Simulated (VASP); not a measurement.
Input of a VASP 6.6.1 run:

INCAR

```
  ALGO = Normal
  EDIFF = 1E-7
  EDIFFG = -0.01
  ENCUT = 600
  GGA = PE
  IBRION = 2
  ISIF = 3
  ISMEAR = 0
  LASPH = T
  LCHARG = F
  LREAL = F
  LWAVE = F
  NELM = 100
  NSW = 100
  PREC = Accurate
  SIGMA = 0.1
```

Contents of KPOINTS:

```
k-points
0
Gamma
  8 8 6
```

The input POSCAR:

```
Nb2SnTe3
1.0
    4.4382482018      0.0000000000      0.0000000000
    0.0000000000      4.4382482018      0.0000000000
    0.0000000000      0.0000000000      7.5815458859
Nb Sn Te
2 1 3
Direct
    0.5000000000      0.5000000000      0.7633930844
    0.0000000000      0.0000000000      0.2331369693
    0.0000000000      0.0000000000      0.6249139242
    0.5000000000      0.0000000000      0.9974616582
    0.0000000000      0.5000000000      0.9974616582
    0.5000000000      0.5000000000      0.3836317458
```

Potentials or basis: VASP PAW PBE potentials, release 64 (Nb_sv, Sn_d, Te).

The run is started by

```console
$ cat potpaw_PBE.64/Nb_sv/POTCAR potpaw_PBE.64/Sn_d/POTCAR potpaw_PBE.64/Te/POTCAR > POTCAR
$ mpirun -np 1 vasp_std > vasp.out
```

**Question.** Estimate the band gap on the k mesh.

**Answer.** Zero (bands 29 and 30 overlap by 0.28 eV).

**Question.** Estimate the relaxed cell.

**Answer.** a = 4.450 Å, b = 4.450 Å, c = 7.568 Å, α = 90.00°, β = 90.00°, γ = 90.00°.

**Question.** Estimate the relaxed volume.

**Answer.** 24.98 Å³/atom.

**Question.** What does it give for the space group after relaxing (to 0.1 Å)?

**Answer.** P4mm (No. 99).

Forces in eV/Å, atoms in the order of the input:
```
Nb   0.000  0.000 -0.001
Nb   0.000  0.000  0.003
Sn   0.000  0.000 -0.002
Te   0.000  0.000 -0.002
Te   0.000  0.000 -0.002
Te   0.000  0.000  0.004
```

Caveat: spin-orbit coupling is left out, which moves the levels of the heavy elements.

The PBE cell relaxation behind this (6 atoms in its input) took 19 min (wall time) on one MPI rank of Intel Xeon 6975P-C (Granite Rapids). The host was shared with other jobs.
